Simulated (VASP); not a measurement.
# MnO (rocksalt type) (Fm-3m) in VASP: further runs, part 2 of 2

VASP 6.6.1. The steps go on from the part before.

### Step 3. Electric field gradients, PBE, collinear spin, ferromagnetic start

Input file INCAR:

```
SYSTEM = MnO
PREC = Accurate
ENCUT = 520
EDIFF = 1E-8
ISMEAR = -1
SIGMA = 0.05
LREAL = .FALSE.
LASPH = .TRUE.
NELM = 150
ALGO = Normal
ISIF = 2
LWAVE = .FALSE.
LCHARG = .FALSE.
ISPIN = 2
MAGMOM = 4 0
LORBIT = 11
LMAXMIX = 4
GGA = PE
LEFG = .TRUE.
NBANDS = 20
```

Input file KPOINTS:

```
Automatic mesh
0
G
  13 13 13
  0 0 0
```

Input file POSCAR:

```
MnO
1.0
    0.0000000000      2.2197066463      2.2197066463
    2.2197066463      0.0000000000      2.2197066463
    2.2197066463      2.2197066463      0.0000000000
Mn O
1 1
Direct
    0.0000000000      0.0000000000      0.0000000000
    0.5000000000      0.5000000000      0.5000000000
```

Potentials or basis: VASP PAW PBE potentials, release 64 (Mn_pv, O).

Command:

```bash
cat potpaw_PBE.64/Mn_pv/POTCAR potpaw_PBE.64/O/POTCAR > POTCAR
mpirun -np 1 vasp_std > vasp.out
```

OUTCAR:

```text
SYSTEM = MnO
   PREC = Accurate
   ENCUT = 520
   EDIFF = 1E-8
   ISMEAR = -1
   LREAL = .FALSE.
   LASPH = .TRUE.
   NELM = 150
   ISIF = 2
   ISPIN = 2
   LORBIT = 11
   GGA = PE

 ion  position               nearest neighbor table
   1  0.000  0.000  0.000-   2 2.22   2 2.22   2 2.22   2 2.22   2 2.22   2 2.22
   2  0.500  0.500  0.500-   1 2.22   1 2.22   1 2.22   1 2.22   1 2.22   1 2.22

  LATTYP: Found a face centered cubic cell.
 ALAT       =     4.4394132926

  Lattice vectors:

 A1 = (   0.0000000000,   2.2197066463,   2.2197066463)
 A2 = (   2.2197066463,   0.0000000000,   2.2197066463)
 A3 = (   2.2197066463,   2.2197066463,   0.0000000000)

Analysis of symmetry for initial positions (statically):
=====================================================================
 Subroutine PRICEL returns:
 Original cell was already a primitive cell.

 Routine SETGRP: Setting up the symmetry group for a
 face centered cubic supercell.

 Subroutine GETGRP returns: Found 48 space group operations
 (whereof 48 operations were pure point group operations)
 out of a pool of 48 trial point group operations.
[... 1319 lines left out ...]
    total drift:                                0.000000     -0.000000     -0.000000

  FREE ENERGIE OF THE ION-ELECTRON SYSTEM (eV)
  ---------------------------------------------------
  free  energy   TOTEN  =       -16.4055690289 eV

  energy  without entropy=      -16.3968553156  energy(sigma->0) =      -16.40121217

 Electric field gradients (V/A^2)
---------------------------------------------------------------------
 ion       V_xx      V_yy      V_zz      V_xy      V_xz      V_yz
---------------------------------------------------------------------
   1      -0.000     0.000    -0.000     0.004     0.004     0.004
   2       0.000    -0.000    -0.000    -0.000    -0.000    -0.000
---------------------------------------------------------------------

 Electric field gradients after diagonalization (V/A^2)
 (convention: |V_zz| > |V_xx| > |V_yy|)
----------------------------------------------------------------------
 ion       V_xx      V_yy      V_zz     asymmetry (V_yy - V_xx)/ V_zz
----------------------------------------------------------------------
   1      -0.004    -0.004     0.007       0.000
   2       0.000     0.000    -0.000       0.000
----------------------------------------------------------------------

           NMR quadrupolar parameters

 Cq : quadrupolar parameter    Cq=e*Q*V_zz/h
 eta: asymmetry parameters     (V_yy - V_xx)/ V_zz
 Q  : nuclear electric quadrupole moment in mb (millibarn)
----------------------------------------------------------------------
 ion       Cq(MHz)       eta       Q (mb)
----------------------------------------------------------------------
   1       0.000       0.000       1.000
   2      -0.000       0.000       1.000
----------------------------------------------------------------------

 total charge

# of ion       s       p       d       tot
------------------------------------------
    1        0.204   6.177   4.978  11.359
    2        1.561   3.415   0.000   4.976
--------------------------------------------------
tot          1.765   9.592   4.978  16.335

 magnetization (x)

# of ion       s       p       d       tot
------------------------------------------
    1        0.034   0.026   4.252   4.312
    2        0.030   0.168   0.000   0.199
--------------------------------------------------
tot          0.065   0.194   4.252   4.510
```

OSZICAR:

```text
N       E                     dE             d eps       ncg     rms          rms(c)
DAV:   1     0.169710379873E+03    0.16971E+03   -0.10318E+04  6752   0.112E+03
DAV:   2    -0.101932796283E+02   -0.17990E+03   -0.16780E+03  6932   0.328E+02
DAV:   3    -0.186573661513E+02   -0.84641E+01   -0.83711E+01  7580   0.767E+01
DAV:   4    -0.187198949485E+02   -0.62529E-01   -0.62513E-01  7688   0.681E+00
DAV:   5    -0.187204423100E+02   -0.54736E-03   -0.54735E-03  7556   0.634E-01    0.139E+01
DAV:   6    -0.167267704696E+02    0.19937E+01   -0.97889E+00  9204   0.344E+01    0.133E+01
DAV:   7    -0.164173568800E+02    0.30941E+00   -0.12818E+00  7752   0.163E+01    0.787E+00
DAV:   8    -0.164166444371E+02    0.71244E-03   -0.11806E-01  7392   0.254E+00    0.469E+00
DAV:   9    -0.164030446753E+02    0.13600E-01   -0.37708E-02  7076   0.207E+00    0.115E+00
DAV:  10    -0.164051767847E+02   -0.21321E-02   -0.69492E-03  7348   0.965E-01    0.234E-01
DAV:  11    -0.164054904307E+02   -0.31365E-03   -0.10817E-03  7684   0.305E-01    0.107E-01
DAV:  12    -0.164055525864E+02   -0.62156E-04   -0.51422E-05  7456   0.897E-02    0.302E-02
DAV:  13    -0.164055619346E+02   -0.93482E-05   -0.91107E-06  7712   0.264E-02    0.314E-02
DAV:  14    -0.164055691197E+02   -0.71851E-05   -0.54411E-06  7420   0.189E-02    0.670E-03
DAV:  15    -0.164055690598E+02    0.59917E-07   -0.28386E-07  7736   0.491E-03    0.234E-03
DAV:  16    -0.164055690296E+02    0.30204E-07   -0.44434E-08  7424   0.167E-03    0.164E-03
DAV:  17    -0.164055690289E+02    0.69303E-09   -0.20314E-08  7188   0.143E-03
   1 F= -.16405569E+02 E0= -.16401212E+02  d E =-.871371E-02  mag=     4.7437
```

stdout:

```text
POSCAR found type information on POSCAR MnO
 POSCAR found :  2 types and       2 ions
 scaLAPACK will be used
 LDA part: xc-table for (Slater+PW92), standard interpolation
 POSCAR, INCAR and KPOINTS ok, starting setup
 FFT: planning ... GRIDC
 FFT: planning ... GRID_SOFT
 FFT: planning ... GRID
 WAVECAR not read
 entering main loop
ion   1

ion   2
```

Wall time 27 s (1 thread of Intel Xeon 6975P-C (Granite Rapids), shared host); peak memory 0.18 GiB.

Results:

* Free energy: -16.4056 eV
* Pressure: 0.2 GPa
* Net moment: 4.74 μB per cell
* Site moments: Mn +4.31; O +0.20 μB
* Valence electrons inside the program's atomic spheres: Mn 11.36; O 4.98

Levels at points of the mesh, in eV from the Fermi level:
Spin up:
```
           k point  band 9  band 10  band 11  band 12  band 13  band 14  band 15  band 16
(0.00, 0.00, 0.00)   -3.21    -3.21    -2.68    -2.68    -0.49    14.00    16.38    16.38
```
Spin down:
```tsv
k point	band 3	band 4	band 5	band 6	band 7	band 8	band 9	band 10	band 11	band 12
(0.00, 0.00, 0.00)	-45.72	-19.87	-3.38	-3.38	-3.38	0.73	0.73	0.73	0.81	1.36
```

Caveat: without QUAD_EFG the Cq values of the log hold for a quadrupole moment of 1 mb, not for the nuclei; a cell with one magnetic atom can't hold antiferromagnetic order, which such compounds often take; semilocal functionals often make such compounds metallic where correlation or magnetic order opens a gap, which also shifts bond lengths. With open d or f shells a metallic result of PBE can be an artefact of self-interaction; +U or a hybrid may open a gap.
